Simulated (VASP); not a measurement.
# Co (P6_3/mmc) in VASP: further runs

Co is run at these levels: revPBE; tasks: single point, relaxation of cell and atoms.

Program: VASP 6.6.1. These are calculated values, not measurements. Logs are shortened: lines on timing, memory, paths and dates and some standing lists are left out, and cuts for length are marked.

### 1 The cell of the first run

The structure is hexagonal, space group P6_3/mmc (No. 194). Conventional cell: a = 2.473 Å, b = 2.473 Å, c = 3.983 Å, α = 90.00°, β = 90.00°, γ = 120.00°. Co (site symmetry -6m2) has 12 Co at 2.45 to 2.47 Å within 3.2 Å.

### 2 Single point, revPBE

INCAR

```
SYSTEM = Co
ALGO = Normal
EDIFF = 1E-7
ENCUT = 520
GGA = RE
ISIF = 2
ISMEAR = -1
LASPH = .True.
LCHARG = .True.
LELF = .True.
LREAL = .False.
LVHAR = .True.
LWAVE = .False.
NBANDS = 16
NELM = 80
PREC = Accurate
SIGMA = 0.1
```

KPOINTS

```
k-points
0
Gamma
  14 14 8
  0 0 0
```

POSCAR

```
Co
1.0
    2.4725883742      0.0000000000      0.0000000000
   -1.2362941871      2.1413243452      0.0000000000
    0.0000000000      0.0000000000      3.9832236964
Co
2
Direct
    0.3333333333      0.6666666667      0.2500000000
    0.6666666667      0.3333333333      0.7500000000
```

Potentials or basis: VASP PAW PBE potentials, release 64 (Co).

The run is started by

```
$ cat potpaw_PBE.64/Co/POTCAR > POTCAR
$ mpirun -np 1 vasp_std > vasp.out
```

OUTCAR:

```text
SYSTEM = Co
   EDIFF = 1E-7
   ENCUT = 520
   GGA = RE
   ISIF = 2
   ISMEAR = -1
   LASPH = .True.
   LREAL = .False.
   NELM = 80
   PREC = Accurate

 ion  position               nearest neighbor table
   1  0.333  0.667  0.250-   2 2.45   2 2.45   2 2.45   2 2.45   2 2.45   2 2.45
   2  0.667  0.333  0.750-   1 2.45   1 2.45   1 2.45   1 2.45   1 2.45   1 2.45

  LATTYP: Found a hexagonal cell.
 ALAT       =     2.4725883742
 C/A-ratio  =     1.6109530151

  Lattice vectors:

 A1 = (   2.4725883742,   0.0000000000,   0.0000000000)
 A2 = (  -1.2362941871,   2.1413243452,   0.0000000000)
 A3 = (   0.0000000000,   0.0000000000,   3.9832236964)

Analysis of symmetry for initial positions (statically):
=====================================================================
 Subroutine PRICEL returns:
 Original cell was already a primitive cell.

 Routine SETGRP: Setting up the symmetry group for a
 hexagonal supercell.

 Subroutine GETGRP returns: Found 24 space group operations
 (whereof 12 operations were pure point group operations)
 out of a pool of 24 trial point group operations.

The static configuration has the point symmetry D_3d.
 The point group associated with its full space group is D_6h.

Analysis of symmetry for dynamics (positions and initial velocities):
=====================================================================
 Subroutine PRICEL returns:
 Original cell was already a primitive cell.

 Routine SETGRP: Setting up the symmetry group for a
 hexagonal supercell.

 Subroutine GETGRP returns: Found 24 space group operations
 (whereof 12 operations were pure point group operations)
 out of a pool of 24 trial point group operations.

The dynamic configuration has the point symmetry D_3d.
 The point group associated with its full space group is D_6h.

 Subroutine INISYM returns: Found 24 space group operations
 (whereof 12 operations are pure point group operations),
 and found     1 'primitive' translations

----------------------------------------------------------------------------------------

                                     Primitive cell

  volume of cell :      21.0896

  direct lattice vectors                    reciprocal lattice vectors
     2.472588374  0.000000000  0.000000000     0.404434483  0.233500357  0.000000000
    -1.236294187  2.141324345  0.000000000     0.000000000  0.467000715  0.000000000
     0.000000000  0.000000000  3.983223696     0.000000000  0.000000000  0.251052935

  length of vectors
[... 82 lines left out ...]
   EDIFF  = 0.1E-06   stopping-criterion for ELM
   LREAL  =      F    real-space projection
   EDIFFG = 0.1E-05   stopping-criterion for IOM
   NSW    =      0    number of steps for IOM
   IBRION =     -1    ionic relax: 0-MD 1-quasi-New 2-CG
   NFREE  =      0    steps in history (QN), initial steepest desc. (CG)
   ISIF   =      2    stress and relaxation
   ISYM   =      2    0-nonsym 1-usesym 2-fastsym
   POTIM  = 0.5000    time-step for ionic-motion
   TEBEG  =    0.0;   TEEND  =   0.0 temperature during run
   PSTRESS=    0.0 pullay stress
   NELECT =      18.0000    total number of electrons
   NUPDOWN=      -1.0000    fix difference up-down
   EMIN   =  10.00;   EMAX   =-10.00  energy-range for DOS
   EFERMI =   0.00;   METHOD = LEGACY
   ISMEAR =    -1;   SIGMA  =   0.10  broadening in eV -4-tet -1-fermi 0-gaus
   EFERMI_NEDOS =   21; number of points for ismear=-14 and -15
   IALGO  =     38    algorithm
   IMIX   =      4    mixing-type and parameters
     AMIX     =   0.40;   BMIX     =  1.00
     AMIX_MAG =   1.60;   BMIX_MAG =  1.00
  volume/ion in A,a.u.               =      10.54        71.16
  Fermi-wavevector in a.u.,A,eV,Ry     =   1.552897  2.934550 32.810305  2.411489
  Thomas-Fermi vector in A             =   2.657206
   LORBIT       =      0    0 simple, 1 ext, 2 COOP (PROOUT), +10 PAW based schemes
   GGA     = RE    functional components
   LHFCALC =     F    Hartree Fock is set to
   AEXX    =    0.0000 exact exchange contribution
   IVDW    =     0    specifies the selected vdW correction
   LEPSILON=     F    determine dielectric tensor
   LRPA    =     F    only Hartree local field effects (RPA)
 non-spin polarized calculation
  energy-cutoff  :      520.00
  volume of cell :       21.09
 maximum number of plane-waves:       580
   NGX =  9   NGY =  9   NGZ = 15

 number of electron      17.9999985 magnetization

 Free energy of the ion-electron system (eV)
  ---------------------------------------------------
  ext. energy  EPLUGINS =         0.00000000
  ---------------------------------------------------
  free energy    TOTEN  =       -12.85229375 eV

  energy without entropy =      -12.66642331  energy(sigma->0) =      -12.75935853

 E-fermi :  10.6784     XC(G=0): -13.5107

 val. band max:       10.6708101024   @ k =   0.2143   0.2143   0.3750
 cond. band min:      10.6792283239   @ k =   0.3571   0.2857   0.2500
 fundamental gap:      0.0084182216
 Fermi energy:        10.6784155747

 k-point     1 :       0.0000    0.0000    0.0000
  band No.  band energies     occupation
      1       1.6780      2.00000
      2       5.9290      2.00000
      3       8.8397      2.00000
      4       8.8592      2.00000
      5       8.8592      2.00000
      6       9.2138      2.00000
[... 433 lines left out ...]
      3       7.2272      2.00000
      4       7.5317      2.00000
      5       8.4703      2.00000
      6       8.5873      2.00000
[... 8 lines left out ...]
     15      23.5102      0.00000
     16      24.7902      0.00000

 [... further k-points ...]

------------------------ aborting loop because EDIFF is reached ----------------------------------------

  FORCE on cell =-STRESS in cart. coord.  units (eV):
  Direction    XX          YY          ZZ          XY          YZ          ZX
  --------------------------------------------------------------------------------------
  -------------------------------------------------------------------------------------
  Total       -0.0721659     -0.0721659     -0.0857285     -0.0000000      0.0000000      0.0000000
  in kB       -5.4824379     -5.4824379     -6.5127835     -0.0000000      0.0000000      0.0000000
  external PRESSURE =      -5.8258864 kB  Pullay stress =       0.0000000 kB

 VOLUME and BASIS-vectors are now :
 -----------------------------------------------------------------------------
  energy-cutoff  :      520.00
  volume of cell :       21.09
      direct lattice vectors                 reciprocal lattice vectors
     2.472588374  0.000000000  0.000000000     0.404434483  0.233500357  0.000000000
    -1.236294187  2.141324345  0.000000000     0.000000000  0.467000715  0.000000000
     0.000000000  0.000000000  3.983223696     0.000000000  0.000000000  0.251052935

 POSITION                                       TOTAL-FORCE (eV/Angst)
 -----------------------------------------------------------------------------------
     -0.00000      1.42755      0.99581        -0.000000     -0.000000      0.000000
      1.23629      0.71377      2.98742         0.000000      0.000000      0.000000
 -----------------------------------------------------------------------------------
    total drift:                               -0.000000     -0.000000     -0.000000

  FREE ENERGIE OF THE ION-ELECTRON SYSTEM (eV)
  ---------------------------------------------------
  free  energy   TOTEN  =       -12.8522937534 eV

  energy  without entropy=      -12.6664233075  energy(sigma->0) =      -12.75935853
```

OSZICAR:

```text
N       E                     dE             d eps       ncg     rms          rms(c)
DAV:   1     0.749879915462E+02    0.74988E+02   -0.83958E+03  3984   0.154E+03
DAV:   2    -0.131810257245E+02   -0.88169E+02   -0.80682E+02  3840   0.237E+02
DAV:   3    -0.152851954388E+02   -0.21042E+01   -0.20579E+01  4752   0.506E+01
DAV:   4    -0.153201576977E+02   -0.34962E-01   -0.34953E-01  5544   0.493E+00
DAV:   5    -0.153202968799E+02   -0.13918E-03   -0.13917E-03  4808   0.350E-01    0.144E+01
DAV:   6    -0.132929419485E+02    0.20274E+01   -0.10966E+01  4112   0.706E+01    0.521E+00
DAV:   7    -0.128907839299E+02    0.40216E+00   -0.15887E+00  4376   0.251E+01    0.188E+00
DAV:   8    -0.128576515702E+02    0.33132E-01   -0.18212E-02  6128   0.238E+00    0.614E-01
DAV:   9    -0.128522722720E+02    0.53793E-02   -0.11132E-03  5736   0.410E-01    0.719E-02
DAV:  10    -0.128522925731E+02   -0.20301E-04   -0.63915E-05  4448   0.954E-02    0.392E-02
DAV:  11    -0.128522918167E+02    0.75634E-06   -0.17655E-06  6184   0.169E-02    0.865E-03
DAV:  12    -0.128522934808E+02   -0.16641E-05   -0.15605E-07  3624   0.557E-03    0.207E-03
DAV:  13    -0.128522937529E+02   -0.27214E-06   -0.87232E-09  2432   0.869E-04    0.116E-04
DAV:  14    -0.128522937534E+02   -0.48863E-09   -0.22330E-09  2224   0.617E-04
   1 F= -.12852294E+02 E0= -.12759359E+02  d E =-.185870E+00
```

It took 38 s on 1 thread of Intel Xeon Platinum 8488C (Sapphire Rapids), shared host; peak memory 0.15 GiB.

Results:

- Free energy: -12.8523 eV
- Pressure: -0.6 GPa
- Band gap on the k mesh: zero (band 9 reaches 11.04 eV, above the bottom of band 10 at 9.52 eV)

Caveat: the PAW data sets were made with another functional, which shifts forces and pressure a little; the run has no spin polarisation.

### 3 Relaxation of cell and atoms, revPBE

This run uses another cell than the first one, of 11.07 Å³/atom, 1.050 times its volume.

INCAR

```
SYSTEM = Co
PREC     = Accurate       ! precision mode
ENCUT    = 600            ! plane-wave cutoff, eV
EDIFF    = 1E-6           ! SCF threshold, eV
ISMEAR   = -1             ! smearing method
SIGMA    = 0.1            ! smearing width, eV
LREAL    = .False.        ! projectors in reciprocal space
LASPH    = .True.         ! aspherical terms in the spheres
NELM     = 60             ! most SCF steps
ALGO     = Normal         ! electronic algorithm
ISIF     = 3              ! what is computed and relaxed
LWAVE    = .False.        ! write WAVECAR
LCHARG   = .False.        ! write CHGCAR
GGA      = RE             ! functional
IBRION   = 2              ! ionic algorithm
NSW      = 80             ! ionic steps
EDIFFG   = -0.01          ! ionic threshold
```

KPOINTS

```
Automatic mesh
0
Gamma
  14 14 8
  0 0 0
```

POSCAR

```
Co
1.0
    2.5070990085      0.0000000000      0.0000000000
   -1.2535495042      2.1712114311      0.0000000000
    0.0000000000      0.0000000000      4.0686000000
Co
2
Direct
    0.3333333333      0.6666666667      0.2500000000
    0.6666666667      0.3333333333      0.7500000000
```

Potentials or basis: VASP PAW PBE potentials, release 64 (Co).

The run is started by

```
$ cat potpaw_PBE.64/Co/POTCAR > POTCAR
$ mpirun -np 1 vasp_std > vasp.out
```

Run time: 2 min. Hardware: 1 thread of Intel Xeon Platinum 8488C (Sapphire Rapids), shared host; peak memory 0.17 GiB.

It converged, with:

```yaml
Free_energy: -12.8523 eV
Relaxed_volume: 10.51 Å³/atom
Relaxed_cell: a = 2.470 Å, b = 2.470 Å, c = 3.978 Å, α = 90.00°, β = 90.00°, γ = 120.00°
Space_group_after_relaxing_to_0.05_Å: P6_3/mmc (No. 194)
Energy_gained_by_relaxing: 19.9 meV/atom
Ionic_steps: 12
Pressure_after_relaxing: 0.1 GPa
Band_gap_on_the_k_mesh: zero (band 9 reaches 11.09 eV, above the bottom of band 10 at 9.56 eV)
```

The path:
```
step  energy change (eV)  largest force (eV/Å)  pressure (GPa)  volume (Å³)
   1              0.0000                0.0000          -10.44        22.15
   2              0.0076                0.0000           14.44        19.91
   3             -0.0396                0.0000           -0.01        21.03
   4             -0.0396                0.0000            0.25        21.01
   5             -0.0398                0.0000            0.20        21.01
   6             -0.0398                0.0000            0.17        21.01
   7             -0.0398                0.0000            0.21        21.01
   8             -0.0398                0.0000            0.19        21.01
   9             -0.0398                0.0000            0.24        21.01
  10             -0.0398                0.0000            0.25        21.01
  11             -0.0398                0.0000           -0.36        21.06
  12             -0.0398                0.0000            0.05        21.03
```

Final structure:
```
CELL_PARAMETERS angstrom
2.47041 0.00000 0.00000
-1.23520 2.13944 0.00000
0.00000 0.00000 3.97848
ATOMIC_POSITIONS crystal
Co 0.33333 0.66667 0.25000
Co 0.66667 0.33333 0.75000
```

Levels at points of the mesh, in eV from the Fermi level:
| k point | band 5 | band 6 | band 7 | band 8 | band 9 | band 10 | band 11 | band 12 | band 13 |
| --- | --- | --- | --- | --- | --- | --- | --- | --- | --- |
| (0.00, 0.00, 0.00) | -1.83 | -1.47 | -1.47 | -1.11 | -1.11 | -0.01 | 0.11 | 0.11 | 7.21 |
| (0.50, 0.00, 0.00) | -2.02 | -1.81 | -1.43 | 0.25 | 0.37 | 0.42 | 1.95 | 3.95 | 10.21 |
| (0.00, 0.00, 0.50) | -1.90 | -1.90 | -1.90 | -1.90 | -0.22 | -0.22 | -0.22 | -0.22 | 15.73 |
| (0.50, 0.00, 0.50) | -0.97 | -0.97 | -0.33 | -0.33 | 0.35 | 0.35 | 1.92 | 1.92 | 8.00 |

Caveat: the PAW data sets were made with another functional, which shifts forces and pressure a little; the run has no spin polarisation.

### 4 Single point, revPBE

INCAR

```
PREC     = Accurate       # precision mode
ENCUT    = 520            # plane-wave cutoff, eV
EDIFF    = 1E-6           # SCF threshold, eV
ISMEAR   = -1             # smearing method
SIGMA    = 0.1            # smearing width, eV
LREAL    = False          # projectors in reciprocal space
LASPH    = True           # aspherical terms in the spheres
NELM     = 60             # most SCF steps
ALGO     = Normal         # electronic algorithm
ISIF     = 2              # what is computed and relaxed
LWAVE    = False          # write WAVECAR
LCHARG   = True           # write CHGCAR
GGA      = RE             # functional
LELF     = True           # ELF
LVHAR    = True         
NBANDS   = 16             # bands
```

KPOINTS

```
regular mesh
0
Gamma
  24 24 13
```

POSCAR

```
Co
1.0
    2.4725883742      0.0000000000      0.0000000000
   -1.2362941871      2.1413243452      0.0000000000
    0.0000000000      0.0000000000      3.9832236964
Co
2
Direct
    0.3333333333      0.6666666667      0.2500000000
    0.6666666667      0.3333333333      0.7500000000
```

Potentials or basis: VASP PAW PBE potentials, release 64 (Co).

The run is started by

```
$ cat potpaw_PBE.64/Co/POTCAR > POTCAR
$ mpirun -np 1 vasp_std > vasp.out
```

OUTCAR:

```text
PREC = Accurate
   ENCUT = 520
   EDIFF = 1E-6
   ISMEAR = -1
   LREAL = False
   LASPH = True
   NELM = 60
   ISIF = 2
   GGA = RE

 ion  position               nearest neighbor table
   1  0.333  0.667  0.250-   2 2.45   2 2.45   2 2.45   2 2.45   2 2.45   2 2.45
   2  0.667  0.333  0.750-   1 2.45   1 2.45   1 2.45   1 2.45   1 2.45   1 2.45

  LATTYP: Found a hexagonal cell.
 ALAT       =     2.4725883742
 C/A-ratio  =     1.6109530151

  Lattice vectors:

 A1 = (   2.4725883742,   0.0000000000,   0.0000000000)
 A2 = (  -1.2362941871,   2.1413243452,   0.0000000000)
 A3 = (   0.0000000000,   0.0000000000,   3.9832236964)

Analysis of symmetry for initial positions (statically):
=====================================================================
 Subroutine PRICEL returns:
 Original cell was already a primitive cell.

 Routine SETGRP: Setting up the symmetry group for a
 hexagonal supercell.

 Subroutine GETGRP returns: Found 24 space group operations
 (whereof 12 operations were pure point group operations)
 out of a pool of 24 trial point group operations.

The static configuration has the point symmetry D_3d.
[... 161 lines left out ...]

 E-fermi :  10.6767     XC(G=0): -13.5107

 val. band max:       10.6765599284   @ k =   0.3333   0.3333   0.0769
 cond. band min:      10.6770104295   @ k =   0.2083   0.1250   0.4615
 fundamental gap:      0.0004505012
 Fermi energy:        10.6767310224

 k-point     1 :       0.0000    0.0000    0.0000
  band No.  band energies     occupation
      1       1.6778      2.00000
      2       5.9282      2.00000
      3       8.8382      2.00000
      4       8.8584      2.00000
      5       8.8584      2.00000
      6       9.2128      2.00000
[... 433 lines left out ...]
      3       6.7331      2.00000
      4       8.4428      2.00000
      5       8.6568      2.00000
      6       8.8738      2.00000
[... 8 lines left out ...]
     15      24.1186      0.00000
     16      25.1450      0.00000

 [... further k-points ...]

------------------------ aborting loop because EDIFF is reached ----------------------------------------

  FORCE on cell =-STRESS in cart. coord.  units (eV):
  Direction    XX          YY          ZZ          XY          YZ          ZX
  --------------------------------------------------------------------------------------
  -------------------------------------------------------------------------------------
  Total       -0.0414358     -0.0414358     -0.0533906      0.0000000     -0.0000000     -0.0000000
  in kB       -3.1478750     -3.1478750     -4.0560797      0.0000000     -0.0000000     -0.0000000
  external PRESSURE =      -3.4506099 kB  Pullay stress =       0.0000000 kB

 VOLUME and BASIS-vectors are now :
 -----------------------------------------------------------------------------
  energy-cutoff  :      520.00
  volume of cell :       21.09
      direct lattice vectors                 reciprocal lattice vectors
     2.472588374  0.000000000  0.000000000     0.404434483  0.233500357  0.000000000
    -1.236294187  2.141324345  0.000000000     0.000000000  0.467000715  0.000000000
     0.000000000  0.000000000  3.983223696     0.000000000  0.000000000  0.251052935

 POSITION                                       TOTAL-FORCE (eV/Angst)
 -----------------------------------------------------------------------------------
     -0.00000      1.42755      0.99581        -0.000000     -0.000000      0.000000
      1.23629      0.71377      2.98742         0.000000      0.000000      0.000000
 -----------------------------------------------------------------------------------
    total drift:                               -0.000000     -0.000000     -0.000000

  FREE ENERGIE OF THE ION-ELECTRON SYSTEM (eV)
  ---------------------------------------------------
  free  energy   TOTEN  =       -12.8529113719 eV

  energy  without entropy=      -12.6683387109  energy(sigma->0) =      -12.76062504
```

It took 69 s on 1 thread of Intel Xeon Platinum 8488C (Sapphire Rapids), shared host; peak memory 0.22 GiB.

What came out:

```
Free energy            : -12.8529 eV
Pressure               : -0.3 GPa
Band gap on the k mesh : zero (band 9 reaches 11.04 eV, above the bottom of band 10 at 9.55 eV)
```

Levels at points of the mesh, in eV from the Fermi level:
| k point | band 5 | band 6 | band 7 | band 8 | band 9 | band 10 | band 11 | band 12 | band 13 | band 14 |
| --- | --- | --- | --- | --- | --- | --- | --- | --- | --- | --- |
| (0.00, 0.00, 0.00) | -1.82 | -1.46 | -1.46 | -1.10 | -1.10 | -0.01 | 0.11 | 0.11 | 7.18 | 22.08 |
| (0.50, 0.00, 0.00) | -2.01 | -1.80 | -1.42 | 0.25 | 0.37 | 0.41 | 1.94 | 3.94 | 10.19 | 10.89 |

Caveat: the PAW data sets were made with another functional, which shifts forces and pressure a little; the run has no spin polarisation. Spin polarisation is off, so any magnetic state and its effect on volume and gap are missing.

### 5 The runs side by side

| task | cell | k mesh | cutoff (eV) | gap on the mesh (eV) | pressure (GPa) |
| --- | --- | --- | --- | --- | --- |
| single point | a = 2.473, b = 2.473, c = 3.983 Å, angles 90.0, 90.0, 120.0°, 2 atoms | 14 × 14 × 8 | 520 | none | -0.6 |
| relaxation of cell and atoms | relaxed from a = 2.507, b = 2.507, c = 4.069 Å, angles 90.0, 90.0, 120.0°, 2 atoms | 14 × 14 × 8 | 600 | none | 0.1 |
| single point | a = 2.473, b = 2.473, c = 3.983 Å, angles 90.0, 90.0, 120.0°, 2 atoms | 24 × 24 × 13 | 520 | none | -0.3 |

Alike in all rows: level revPBE; potentials or basis VASP PAW PBE potentials, release 64 (Co); no spin polarisation; smearing fermi-dirac 0.1 eV.

Caveats: the PAW data sets were made with another functional, which shifts forces and pressure a little; the run has no spin polarisation.

Absolute energies hang on the potentials; compare differences alone.
